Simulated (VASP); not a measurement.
# Al2O3 (Cmc2_1) in VASP: further runs

Al2O3 is run at these levels: LDA; tasks: single point.

Everything below comes from runs of VASP 6.6.1. Logs are shortened: lines on timing, memory, paths and dates and some standing lists are left out, and cuts for length are marked.

**1. The cell of the first run**

Symmetry: Cmc2_1, No. 36, orthorhombic system. Conventional cell: a = 9.875 Å, b = 5.605 Å, c = 4.889 Å, α = 90.00°, β = 90.00°, γ = 90.00°. Within 2.3 Å of Al (site symmetry 1) lie 4 O at 1.71 to 1.83 Å. Within 2.3 Å of O (site symmetry m) lie 2 Al at 1.71 Å. Within 2.4 Å of O (site symmetry 1) lie 3 Al at 1.78 to 1.83 Å.

**2. Single point, LDA (strain +0.0250 x Voigt [1, 1, 0, 0, 0, 0])**

Contents of INCAR:

```
PREC = Accurate
ENCUT = 600
EDIFF = 1E-6
ISMEAR = 0
SIGMA = 0.05
LREAL = F
LASPH = T
NELM = 120
ALGO = Normal
ISIF = 2
LWAVE = F
LCHARG = F
GGA = CA
NBANDS = 35
GGA_COMPAT = F
```

Contents of KPOINTS:

```
Automatic mesh
0
Gamma
  6 6 6
```

Contents of POSCAR:

```
Al2O3
1.0
    4.9376066165     -2.8022842495      0.0000000000
    4.9376066165      2.8022842495      0.0000000000
    0.0000000000      0.0000000000      4.8892922639
Al O
4 6
Direct
    0.9935659178      0.6710618245      0.9310641339
    0.3289381755      0.0064340822      0.9310641339
    0.6710618245      0.9935659178      0.4310641339
    0.0064340822      0.3289381755      0.4310641339
    0.7806750411      0.2193249589      0.4923186447
    0.8985870465      0.6593069174      0.5866465438
    0.3406930826      0.1014129535      0.5866465438
    0.6593069174      0.8985870465      0.0866465438
    0.1014129535      0.3406930826      0.0866465438
    0.2193249589      0.7806750411      0.9923186447
```

Potentials or basis: VASP PAW LDA potentials, release 64 (Al, O).

Launch:

```bash
> cat potpaw_LDA.64/Al/POTCAR potpaw_LDA.64/O/POTCAR > POTCAR
> mpirun -np 1 vasp_std > vasp.out
```

OUTCAR:

```text
PREC = Accurate
   ENCUT = 600
   EDIFF = 1E-6
   ISMEAR = 0
   LREAL = F
   LASPH = T
   NELM = 120
   ISIF = 2
   GGA = CA

 ion  position               nearest neighbor table
   1  0.994  0.671  0.931-  10 1.71   6 1.78   9 1.81   8 1.83   3 3.04   3 3.04   4 3.10   4 3.10
                             2 3.24   2 3.24   2 3.31
   2  0.329  0.006  0.931-  10 1.71   7 1.78   8 1.81   9 1.83   4 3.04   4 3.04   3 3.10   3 3.10
                             1 3.24   1 3.24   1 3.31
   3  0.671  0.994  0.431-   5 1.71   8 1.78   7 1.81   6 1.83   1 3.04   1 3.04   2 3.10   2 3.10
                             4 3.24   4 3.24   4 3.31
   4  0.006  0.329  0.431-   5 1.71   9 1.78   6 1.81   7 1.83   2 3.04   2 3.04   1 3.10   1 3.10
                             3 3.24   3 3.24   3 3.31
   5  0.781  0.219  0.492-   3 1.71   4 1.71
   6  0.899  0.659  0.587-   1 1.78   4 1.81   3 1.83
   7  0.341  0.101  0.587-   2 1.78   3 1.81   4 1.83
   8  0.659  0.899  0.087-   3 1.78   2 1.81   1 1.83
   9  0.101  0.341  0.087-   4 1.78   1 1.81   2 1.83
  10  0.219  0.781  0.992-   1 1.71   2 1.71

  LATTYP: Found a base centered orthorhombic cell.
 ALAT       =     5.6045684990
 B/A-ratio  =     1.7619934942
 C/A-ratio  =     0.8723762168

  Lattice vectors:

 A1 = (  -4.9376066165,  -2.8022842495,   0.0000000000)
 A2 = (   4.9376066165,  -2.8022842495,   0.0000000000)
 A3 = (   0.0000000000,   0.0000000000,   4.8892922639)

Analysis of symmetry for initial positions (statically):
=====================================================================
 Subroutine PRICEL returns:
 Original cell was already a primitive cell.

 Routine SETGRP: Setting up the symmetry group for a
 base centered orthorhombic supercell.

 Subroutine GETGRP returns: Found  4 space group operations
 (whereof  2 operations were pure point group operations)
 out of a pool of  8 trial point group operations.

The static configuration has the point symmetry C_1h.
 The point group associated with its full space group is C_2v.

Analysis of symmetry for dynamics (positions and initial velocities):
=====================================================================
 Subroutine PRICEL returns:
 Original cell was already a primitive cell.

 Routine SETGRP: Setting up the symmetry group for a
 base centered orthorhombic supercell.

 Subroutine GETGRP returns: Found  4 space group operations
 (whereof  2 operations were pure point group operations)
 out of a pool of  8 trial point group operations.

The dynamic configuration has the point symmetry C_1h.
 The point group associated with its full space group is C_2v.

 Subroutine INISYM returns: Found  4 space group operations
 (whereof  2 operations are pure point group operations),
 and found     1 'primitive' translations

----------------------------------------------------------------------------------------

                                     Primitive cell

  volume of cell :     135.3021

  direct lattice vectors                    reciprocal lattice vectors
     4.937606617 -2.802284249  0.000000000     0.101263636 -0.178425868  0.000000000
     4.937606617  2.802284249  0.000000000     0.101263636  0.178425868  0.000000000
     0.000000000  0.000000000  4.889292264     0.000000000  0.000000000  0.204528579

  length of vectors
     5.677389903  5.677389903  4.889292264     0.205158754  0.205158754  0.204528579

  position of ions in fractional coordinates (direct lattice)
     0.993565918  0.671061825  0.931064134
     0.328938175  0.006434082  0.931064134
     0.671061825  0.993565918  0.431064134
     0.006434082  0.328938175  0.431064134
     0.780675041  0.219324959  0.492318645
     0.898587046  0.659306917  0.586646544
     0.340693083  0.101412954  0.586646544
     0.659306917  0.898587046  0.086646544
     0.101412954  0.340693083  0.086646544
     0.219324959  0.780675041  0.992318645

  ion indices of the primitive-cell ions
   primitive index   ion index
                 1           1
                 2           2
                 3           3
                 4           4
                 5           5
                 6           6
                 7           7
                 8           8
                 9           9
                10          10

----------------------------------------------------------------------------------------

 KPOINTS: Automatic mesh

Automatic generation of k-mesh.
 Grid dimensions read from file:
 generate k-points for:    6    6    6

 Generating k-lattice:

  Cartesian coordinates                     Fractional coordinates (reciprocal lattice)
     0.016877273 -0.029737645  0.000000000     0.166666667  0.000000000  0.000000000
     0.016877273  0.029737645  0.000000000     0.000000000  0.166666667  0.000000000
     0.000000000  0.000000000  0.034088097     0.000000000  0.000000000  0.166666667

  Length of vectors
     0.034193126  0.034193126  0.034088097

  Shift w.r.t. Gamma in fractional coordinates (k-lattice)
     0.000000000  0.000000000  0.000000000

 Subroutine IBZKPT returns following result:
 ===========================================

 Found     52 irreducible k-points:

 Following reciprocal coordinates:
            Coordinates               Weight
  0.000000  0.000000  0.000000      1.000000
  0.166667  0.000000  0.000000      4.000000
  0.333333  0.000000  0.000000      4.000000
  0.500000  0.000000  0.000000      2.000000
  0.166667  0.166667  0.000000      2.000000
  0.333333  0.166667  0.000000      4.000000
[... 16 lines left out ...]
  0.333333  0.333333  0.166667      4.000000
  0.500000  0.333333  0.166667      8.000000
 [... further k-points ...]
   k-points           NKPTS =     52   k-points in BZ     NKDIM =     52   number of bands    NBANDS=     35
   number of dos      NEDOS =    301   number of ions     NIONS =     10
   total plane-waves  NPLWV =  92160
   dimension x,y,z NGX =    48 NGY =   48 NGZ =   40
   dimension x,y,z NGXF=    96 NGYF=   96 NGZF=   80
   ions per type =               4   6
   NGX,Y,Z   is equivalent  to a cutoff of  14.06, 14.06, 13.60 a.u.
   NGXF,Y,Z  is equivalent  to a cutoff of  28.11, 28.11, 27.20 a.u.
 SYSTEM =  unknown system
   PREC   = accura    normal or accurate (medium, high low for compatibility)
   ISTART =      0    job   : 0-new  1-cont  2-samecut
   ICHARG =      2    charge: 1-file 2-atom 10-const
   ISPIN  =      1    spin polarized calculation?
   LNONCOLLINEAR =      F non collinear calculations
   LSORBIT =      F    spin-orbit coupling
   LASPH  =      T    aspherical Exc in radial PAW
   ENCUT  =  600.0 eV  44.10 Ry    6.64 a.u.  11.34 11.34  9.77*2*pi/ulx,y,z
   NELM   =    120;   NELMIN=  2; NELMDL= -5     # of ELM steps
   EDIFF  = 0.1E-05   stopping-criterion for ELM
   LREAL  =      F    real-space projection
   EDIFFG = 0.1E-04   stopping-criterion for IOM
   NSW    =      0    number of steps for IOM
   IBRION =     -1    ionic relax: 0-MD 1-quasi-New 2-CG
   NFREE  =      0    steps in history (QN), initial steepest desc. (CG)
   ISIF   =      2    stress and relaxation
   ISYM   =      2    0-nonsym 1-usesym 2-fastsym
   POTIM  = 0.5000    time-step for ionic-motion
   TEBEG  =    0.0;   TEEND  =   0.0 temperature during run
   PSTRESS=    0.0 pullay stress
   NELECT =      48.0000    total number of electrons
   NUPDOWN=      -1.0000    fix difference up-down
   EMIN   =  10.00;   EMAX   =-10.00  energy-range for DOS
   EFERMI =   0.00;   METHOD = LEGACY
   ISMEAR =     0;   SIGMA  =   0.05  broadening in eV -4-tet -1-fermi 0-gaus
   EFERMI_NEDOS =   21; number of points for ismear=-14 and -15
   IALGO  =     38    algorithm
   IMIX   =      4    mixing-type and parameters
     AMIX     =   0.40;   BMIX     =  1.00
     AMIX_MAG =   1.60;   BMIX_MAG =  1.00
  volume/ion in A,a.u.               =      13.53        91.31
  Fermi-wavevector in a.u.,A,eV,Ry     =   1.158921  2.190042 18.273944  1.343097
  Thomas-Fermi vector in A             =   2.295518
   LORBIT       =      0    0 simple, 1 ext, 2 COOP (PROOUT), +10 PAW based schemes
   GGA     = CA    functional components
   LHFCALC =     F    Hartree Fock is set to
   AEXX    =    0.0000 exact exchange contribution
   IVDW    =     0    specifies the selected vdW correction
   LEPSILON=     F    determine dielectric tensor
   LRPA    =     F    only Hartree local field effects (RPA)
 non-spin polarized calculation
 Gauss-broadening in eV      SIGMA  =   0.05
  energy-cutoff  :      600.00
  volume of cell :      135.30
 maximum number of plane-waves:      4552
 NGX is ok and might be reduce to    48
   NGX = 23   NGY = 23   NGZ = 19

 number of electron      47.9999995 magnetization

 Free energy of the ion-electron system (eV)
  ---------------------------------------------------
  ext. energy  EPLUGINS =         0.00000000
  ---------------------------------------------------
  free energy    TOTEN  =       -81.12063923 eV

  energy without entropy =      -81.12063923  energy(sigma->0) =      -81.12063923

 E-fermi :   1.4749     XC(G=0):  -9.4552

 val. band max:        1.1893231430   @ k =   0.0000   0.0000   0.0000
 cond. band min:       5.0970786170   @ k =   0.0000   0.0000   0.0000
 fundamental gap:      3.9077554740
 Fermi energy:         1.4748820987

 k-point     1 :       0.0000    0.0000    0.0000
  band No.  band energies     occupation
      1     -17.1463      2.00000
      2     -16.0320      2.00000
      3     -15.9236      2.00000
      4     -15.8766      2.00000
      5     -14.2256      2.00000
      6     -14.1825      2.00000
[... 27 lines left out ...]
     34      11.1650      0.00000
     35      11.7489      0.00000

 k-point     2 :       0.1667    0.0000    0.0000
  band No.  band energies     occupation
      1     -17.0920      2.00000
      2     -16.1809      2.00000
      3     -15.9034      2.00000
      4     -15.8087      2.00000
      5     -14.2342      2.00000
      6     -14.1882      2.00000
[... 828 lines left out ...]
 k-point    24 :       0.5000    0.3333    0.1667
  band No.  band energies     occupation
      1     -16.9665      2.00000
      2     -16.1845      2.00000
      3     -15.9795      2.00000
      4     -15.8406      2.00000
      5     -14.3192      2.00000
      6     -14.1959      2.00000
[... 27 lines left out ...]
     34      11.9657      0.00000
     35      12.4127      0.00000

 [... further k-points ...]

------------------------ aborting loop because EDIFF is reached ----------------------------------------

  FORCE on cell =-STRESS in cart. coord.  units (eV):
  Direction    XX          YY          ZZ          XY          YZ          ZX
  --------------------------------------------------------------------------------------
  -------------------------------------------------------------------------------------
  Total       -9.3690010     -6.2163874     -2.0899729      0.0000000      0.0000000      0.0000000
  in kB     -110.9428205    -73.6112152    -24.7483683      0.0000000      0.0000000      0.0000000
  external PRESSURE =     -69.7674680 kB  Pullay stress =       0.0000000 kB

 VOLUME and BASIS-vectors are now :
 -----------------------------------------------------------------------------
  energy-cutoff  :      600.00
  volume of cell :      135.30
      direct lattice vectors                 reciprocal lattice vectors
     4.937606617 -2.802284249  0.000000000     0.101263636 -0.178425868  0.000000000
     4.937606617  2.802284249  0.000000000     0.101263636  0.178425868  0.000000000
     0.000000000  0.000000000  4.889292264     0.000000000  0.000000000  0.204528579

 POSITION                                       TOTAL-FORCE (eV/Angst)
 -----------------------------------------------------------------------------------
      8.21928     -0.90375      4.55224         0.428929     -0.088994      0.370361
      1.65594     -0.90375      4.55224        -0.428929     -0.088994      0.370361
      8.21928      0.90375      2.10760         0.428929      0.088994      0.370361
      1.65594      0.90375      2.10760        -0.428929      0.088994      0.370361
      4.93761     -1.57306      2.40709         0.000000     -0.368291     -0.239333
      7.69227     -0.67053      2.86829        -0.149303      0.044395     -0.250694
      2.18295     -0.67053      2.86829         0.149303      0.044395     -0.250694
      7.69227      0.67053      0.42364        -0.149303     -0.044395     -0.250694
      2.18295      0.67053      0.42364         0.149303     -0.044395     -0.250694
      4.93761      1.57306      4.85174         0.000000      0.368291     -0.239333
 -----------------------------------------------------------------------------------
    total drift:                                0.000000      0.000000     -0.000016

  FREE ENERGIE OF THE ION-ELECTRON SYSTEM (eV)
  ---------------------------------------------------
  free  energy   TOTEN  =       -81.1206392297 eV

  energy  without entropy=      -81.1206392297  energy(sigma->0) =      -81.12063923
```

Run time: 4.6 min. Hardware: 1 thread of Oxide Virtual Turin-like, shared host; peak memory 0.33 GiB.

What came out:

* Free energy: -81.1206 eV
* Pressure: -7.0 GPa
* Largest force: 0.574 eV/Å
* Band gap on the k mesh: 3.91 eV

Forces on the atoms (eV/Å):
```
Al   0.429 -0.089  0.370
Al  -0.429 -0.089  0.370
Al   0.429  0.089  0.370
Al  -0.429  0.089  0.370
O    0.000 -0.368 -0.239
O   -0.149  0.044 -0.251
O    0.149  0.044 -0.251
O   -0.149 -0.044 -0.251
O    0.149 -0.044 -0.251
O    0.000  0.368 -0.239
```

Caveat: the cell differs from its parent crystal (strain +0.0250 x Voigt [1, 1, 0, 0, 0, 0]); the stress differs along the axes, from -11 to -2 GPa. A k mesh can miss the band edges.

(Part 1 of 2 ends here.)
